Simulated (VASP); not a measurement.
# MgSe (Fm-3m) in VASP: G0W0 quasiparticle levels with r2SCAN

Aim: the G0W0 quasiparticle levels of MgSe with r2SCAN.

Program: VASP 6.6.1. These are calculated values, not measurements. Logs are shortened: lines on timing, memory, paths and dates and some standing lists are left out, and cuts for length are marked.

**1. The cell of the first run**

Symmetry: Fm-3m, No. 225, cubic system. Conventional cell: a = 5.473 Å, b = 5.473 Å, c = 5.473 Å, α = 90.00°, β = 90.00°, γ = 90.00°. Within 3.6 Å of Mg (site symmetry m-3m) lie 6 Se at 2.74 Å. Within 3.6 Å of Se (site symmetry m-3m) lie 6 Mg at 2.74 Å.

**2. G0W0 quasiparticle levels, r2SCAN**

Contents of POSCAR:

```
MgSe
1.0
    0.0000000000      2.7362693762      2.7362693762
    2.7362693762      0.0000000000      2.7362693762
    2.7362693762      2.7362693762      0.0000000000
Mg Se
1 1
Direct
    0.0000000000      0.0000000000      0.0000000000
    0.5000000000      0.5000000000      0.5000000000
```

Contents of INCAR.step1:

```
PREC     = Accurate       # precision mode
ENCUT    = 500            # plane-wave cutoff, eV
EDIFF    = 1E-8           # SCF threshold, eV
ISMEAR   = 0              # smearing method
SIGMA    = 0.01           # smearing width, eV
LREAL    = F              # projectors in reciprocal space
LASPH    = T              # aspherical terms in the spheres
NELM     = 80             # most SCF steps
ALGO     = Normal         # electronic algorithm
LWAVE    = T              # write WAVECAR
LCHARG   = F              # write CHGCAR
METAGGA  = R2SCAN         # meta-GGA
LMIXTAU  = T
```

Contents of INCAR.step2:

```
PREC     = Accurate       # precision mode
ENCUT    = 500            # plane-wave cutoff, eV
EDIFF    = 1E-8           # SCF threshold, eV
ISMEAR   = 0              # smearing method
SIGMA    = 0.01           # smearing width, eV
LREAL    = F              # projectors in reciprocal space
LASPH    = T              # aspherical terms in the spheres
NELM     = 1              # most SCF steps
ALGO     = Exact          # electronic algorithm
LWAVE    = T              # write WAVECAR
LCHARG   = F              # write CHGCAR
METAGGA  = R2SCAN         # meta-GGA
LMIXTAU  = T            
NBANDS   = 34             # bands
LOPTICS  = T              # frequency-dependent dielectric function
ISTART   = 1
```

Contents of INCAR.step3:

```
PREC     = Accurate       # precision mode
ENCUT    = 500            # plane-wave cutoff, eV
EDIFF    = 1E-8           # SCF threshold, eV
ISMEAR   = 0              # smearing method
SIGMA    = 0.01           # smearing width, eV
LREAL    = F              # projectors in reciprocal space
LASPH    = T              # aspherical terms in the spheres
ALGO     = EVGW0          # electronic algorithm
LWAVE    = F              # write WAVECAR
LCHARG   = F              # write CHGCAR
METAGGA  = R2SCAN         # meta-GGA
LMIXTAU  = T            
NELMGW   = 1            
NBANDS   = 34             # bands
ENCUTGW  = 100.0          # cutoff of the response function
NOMEGA   = 48             # frequency points
PRECFOCK = Fast         
ISTART   = 1            
NBANDSGW = 12
```

Contents of KPOINTS:

```
regular mesh
0
Gamma
  4 4 4
```

Potentials or basis: VASP PAW PBE potentials, release 64 (Mg_GW, Se_GW).

On the command line:

```
> cat potpaw_PBE.64/Mg_GW/POTCAR potpaw_PBE.64/Se_GW/POTCAR > POTCAR
> cp INCAR.step1 INCAR
> mpirun -np 1 vasp_std > vasp.out
> cp INCAR.step2 INCAR
> mpirun -np 1 vasp_std > vasp.out
> cp INCAR.step3 INCAR
> mpirun -np 1 vasp_std > vasp.out
```

OUTCAR:

```text
PREC = Accurate
   ENCUT = 500
   EDIFF = 1E-8
   ISMEAR = 0
   LREAL = F
   LASPH = T
   METAGGA = R2SCAN
   NELMGW = 1
   ENCUTGW = 100.0
   PRECFOCK = Fast
   ISTART = 1

 ion  position               nearest neighbor table
   1  0.000  0.000  0.000-
   2  0.500  0.500  0.500-

  LATTYP: Found a face centered cubic cell.
 ALAT       =     5.4725387524

  Lattice vectors:

 A1 = (   0.0000000000,   2.7362693762,   2.7362693762)
 A2 = (   2.7362693762,   0.0000000000,   2.7362693762)
 A3 = (   2.7362693762,   2.7362693762,   0.0000000000)

Analysis of symmetry for initial positions (statically):
=====================================================================
 Subroutine PRICEL returns:
 Original cell was already a primitive cell.

 Routine SETGRP: Setting up the symmetry group for a
 face centered cubic supercell.

 Subroutine GETGRP returns: Found 48 space group operations
 (whereof 48 operations were pure point group operations)
 out of a pool of 48 trial point group operations.

The static configuration has the point symmetry O_h .

Analysis of symmetry for dynamics (positions and initial velocities):
=====================================================================
 Subroutine PRICEL returns:
 Original cell was already a primitive cell.

 Routine SETGRP: Setting up the symmetry group for a
 face centered cubic supercell.

 Subroutine GETGRP returns: Found 48 space group operations
 (whereof 48 operations were pure point group operations)
 out of a pool of 48 trial point group operations.

The dynamic configuration has the point symmetry O_h .

 Subroutine INISYM returns: Found 48 space group operations
 (whereof 48 operations are pure point group operations),
 and found     1 'primitive' translations

----------------------------------------------------------------------------------------

                                     Primitive cell

  volume of cell :      40.9738

  direct lattice vectors                    reciprocal lattice vectors
     0.000000000  2.736269376  2.736269376    -0.182730547  0.182730547  0.182730547
     2.736269376  0.000000000  2.736269376     0.182730547 -0.182730547  0.182730547
     2.736269376  2.736269376  0.000000000     0.182730547  0.182730547 -0.182730547

  length of vectors
     3.869669262  3.869669262  3.869669262     0.316498592  0.316498592  0.316498592

  position of ions in fractional coordinates (direct lattice)
     0.000000000  0.000000000  0.000000000
     0.500000000  0.500000000  0.500000000

  ion indices of the primitive-cell ions
   primitive index   ion index
                 1           1
                 2           2

----------------------------------------------------------------------------------------

 KPOINTS: regular mesh

Automatic generation of k-mesh.
 Grid dimensions read from file:
 generate k-points for:    4    4    4

 Generating k-lattice:

  Cartesian coordinates                     Fractional coordinates (reciprocal lattice)
    -0.045682637  0.045682637  0.045682637     0.250000000  0.000000000  0.000000000
     0.045682637 -0.045682637  0.045682637     0.000000000  0.250000000  0.000000000
     0.045682637  0.045682637 -0.045682637     0.000000000  0.000000000  0.250000000

  Length of vectors
     0.079124648  0.079124648  0.079124648

  Shift w.r.t. Gamma in fractional coordinates (k-lattice)
     0.000000000  0.000000000  0.000000000

 Subroutine IBZKPT returns following result:
 ===========================================

 Found      8 irreducible k-points:

 Following reciprocal coordinates:
            Coordinates               Weight
  0.000000  0.000000  0.000000      1.000000
  0.250000  0.000000  0.000000      8.000000
  0.500000  0.000000  0.000000      4.000000
  0.250000  0.250000  0.000000      6.000000
  0.500000  0.250000  0.000000     24.000000
 -0.250000  0.250000  0.000000     12.000000
  0.500000  0.500000  0.000000      3.000000
 -0.250000  0.500000  0.250000      6.000000
   k-points           NKPTS =      8   k-points in BZ     NKDIM =     64   number of bands    NBANDS=     34
   number of dos      NEDOS =    301   number of ions     NIONS =      2
   total plane-waves  NPLWV =  21952
   dimension x,y,z NGX =    28 NGY =   28 NGZ =   28
   dimension x,y,z NGXF=    56 NGYF=   56 NGZF=   56
   ions per type =               1   1
   NGX,Y,Z   is equivalent  to a cutoff of  12.03, 12.03, 12.03 a.u.
   NGXF,Y,Z  is equivalent  to a cutoff of  24.06, 24.06, 24.06 a.u.
 SYSTEM =  unknown system
   PREC   = accura    normal or accurate (medium, high low for compatibility)
   ISTART =      1    job   : 0-new  1-cont  2-samecut
   ICHARG =      0    charge: 1-file 2-atom 10-const
   ISPIN  =      1    spin polarized calculation?
   LNONCOLLINEAR =      F non collinear calculations
   LSORBIT =      F    spin-orbit coupling
   LASPH  =      T    aspherical Exc in radial PAW
   ENCUT  =  500.0 eV  36.75 Ry    6.06 a.u.   7.06  7.06  7.06*2*pi/ulx,y,z
   NELM   =     60;   NELMIN=  2; NELMDL=  0     # of ELM steps
   EDIFF  = 0.1E-07   stopping-criterion for ELM
   LREAL  =      F    real-space projection
   EDIFFG = 0.1E-06   stopping-criterion for IOM
   NSW    =      0    number of steps for IOM
   IBRION =     -1    ionic relax: 0-MD 1-quasi-New 2-CG
   NFREE  =      0    steps in history (QN), initial steepest desc. (CG)
   ISIF   =      0    stress and relaxation
   ISYM   =      3    0-nonsym 1-usesym 2-fastsym
   POTIM  = 0.5000    time-step for ionic-motion
   TEBEG  =    0.0;   TEEND  =   0.0 temperature during run
   PSTRESS=    0.0 pullay stress
   NELECT =       8.0000    total number of electrons
   NUPDOWN=      -1.0000    fix difference up-down
   EMIN   =  10.00;   EMAX   =-10.00  energy-range for DOS
   EFERMI =   0.00;   METHOD = LEGACY
   ISMEAR =     0;   SIGMA  =   0.01  broadening in eV -4-tet -1-fermi 0-gaus
   EFERMI_NEDOS =   21; number of points for ismear=-14 and -15
   IALGO  =     38    algorithm
   IMIX   =      4    mixing-type and parameters
     AMIX     =   0.40;   BMIX     =  1.00
     AMIX_MAG =   1.60;   BMIX_MAG =  1.00
  volume/ion in A,a.u.               =      20.49       138.25
  Fermi-wavevector in a.u.,A,eV,Ry     =   0.949735  1.794740 12.272420  0.901997
  Thomas-Fermi vector in A             =   2.078046
   LORBIT       =      0    0 simple, 1 ext, 2 COOP (PROOUT), +10 PAW based schemes
   METAGGA = R2SCAN    functional components
   LHFCALC =     T    Hartree Fock is set to
   PRECFOCK=fast      Normal, Fast or Accurate (Low or Medium for compatibility)
   ENCUT4O =  -1.0   cutoff for four orbital integrals eV
   NKREDX  =     1    reduce k-point grid by
   NKREDY  =     1    reduce k-point grid by
   NKREDZ  =     1    reduce k-point grid by
   AEXX    =    1.0000 exact exchange contribution
   HFSCREEN=    0.0000 screening length (either q_TF or 0.3 A-1)
   HFSCREENC=   0.0000 screening length for correlation (either q_TF or 0.3 A-1)
   ENCUTFOCK=  -1.0 apply spherical cutoff to Coloumb kernel
   IVDW    =     0    specifies the selected vdW correction
   LEPSILON=     F    determine dielectric tensor
   LRPA    =     F    only Hartree local field effects (RPA)
   LRPAFORCE           =     F    calculate RPA forces
   ENCUTGW             = 100.0    cutoff for response function in eV
   ENCUTGWSOFT         =  80.0    soft cutoff for Coulomb kernel in GW response function in eV
   ENCUTLF             =  -1.0    cutoff for local field effects
   NELMGW              =     1    number of iterations in solving QP/BSE equation
   NELMHF              =     1    number of iterations in the inner HF iteration
   NKREDLFX            =     1    NKREDLFY  =   1   NKREDLFZ  =   1
 non-spin polarized calculation
 Gauss-broadening in eV      SIGMA  =   0.01
  energy-cutoff  :      500.00
  volume of cell :       40.97
 maximum number of plane-waves:      1056
  NGX = 16; NGY = 16; NGZ = 16
   NGX = 15   NGY = 15   NGZ = 15
 maximum number of plane-waves:       100
 NGX is ok and might be reduce to    14

 QP shifts <psi_nk| G(iteration)W_0 |psi_nk>: iteration 1
 for sc-GW calculations column KS-energies equals QP-energies in previous step
 and V_xc(KS)=  KS-energies - (<T + V_ion + V_H > + <T+V_H+V_ion>^1  + <V_x>^1)

 k-point   1 :       0.0000    0.0000    0.0000
  band No.  KS-energies  QP-energies   sigma(KS)   V_xc(KS)     V^pw_x(r,r')   Z            occupation Imag(sigma)

      1     -10.4238     -10.4562     -12.9263     -12.8816     -19.7188       0.7252       2.0000       1.4567
      2       2.8933       2.7206     -12.7590     -12.5416     -14.9180       0.7942       2.0000       0.0785
      3       2.8933       2.7206     -12.7590     -12.5416     -14.9180       0.7942       2.0000       0.0785
      4       2.8933       2.7206     -12.7590     -12.5416     -14.9180       0.7942       2.0000       0.0785
      5       6.2829       6.8032      -8.1955      -8.8435      -4.8455       0.8029       0.0000      -0.0766
      6      10.9096      11.4215      -7.6000      -8.2416      -3.8052       0.7979       0.0000      -0.1098
      7      10.9096      11.4215      -7.6000      -8.2416      -3.8052       0.7979       0.0000      -0.1098
      8      10.9096      11.4215      -7.6000      -8.2416      -3.8052       0.7979       0.0000      -0.1098
      9      13.4260      14.1733      -8.1570      -9.1155      -4.0717       0.7796       0.0000      -0.1789
     10      13.4260      14.1733      -8.1570      -9.1155      -4.0717       0.7796       0.0000      -0.1789
     11      14.8346      14.6474      -6.6142      -6.3700      -1.7809       0.7666       0.0000      -0.2784
     12      15.0422      15.2403      -7.1497      -7.4126      -2.0889       0.7534       0.0000      -0.3627

 k-point   2 :       0.2500    0.0000    0.0000
  band No.  KS-energies  QP-energies   sigma(KS)   V_xc(KS)     V^pw_x(r,r')   Z            occupation Imag(sigma)
[... 97 lines left out ...]
      1      -8.9232      -8.6947     -13.4894     -13.8049     -20.0308       0.7243       2.0000       1.1654
      2      -0.4154      -0.9218     -11.5052     -10.8361     -14.2717       0.7568       2.0000       0.1312
      3      -0.4154      -0.9218     -11.5052     -10.8361     -14.2717       0.7568       2.0000       0.1312
      4       0.4069      -0.0183     -11.4319     -10.8812     -13.8364       0.7721       2.0000       0.1052
      5       7.9927       8.6417      -8.5094      -9.3285      -5.2013       0.7924       0.0000      -0.0909
      6      10.5512      11.0529      -7.5876      -8.2271      -3.5279       0.7844       0.0000      -0.1363
      7      11.1208      11.6186      -8.1046      -8.7361      -4.2313       0.7882       0.0000      -0.1252
      8      11.1208      11.6186      -8.1046      -8.7361      -4.2313       0.7882       0.0000      -0.1252
      9      17.0006      17.2888      -8.0336      -8.4122      -2.8292       0.7613       0.0000      -0.5384
     10      17.0006      17.2888      -8.0336      -8.4122      -2.8292       0.7613       0.0000      -0.5384
     11      18.4775      19.1438      -8.2514      -9.1064      -3.3008       0.7793       0.0000      -0.5671
     12      19.9180      20.6968      -8.9367      -9.9429      -4.0256       0.7739       0.0000      -0.5940
```

It took 50 s on 1 thread of Intel Xeon 6975P-C (Granite Rapids), shared host; peak memory 0.37 GiB.

Results:

| Property | Result |
| --- | --- |
| Quasiparticle gap | 3.03 eV |
| Least direct quasiparticle gap | 4.08 eV |
| Band gap of the starting levels on the mesh | 2.42 eV |
| Least direct gap of the starting levels on the mesh | 3.39 eV |

Caveat: the k points lie up to 0.50 Å⁻¹ apart; bands, screening cutoff and mesh are small and nothing is extrapolated, so the quasiparticle values aren't converged.
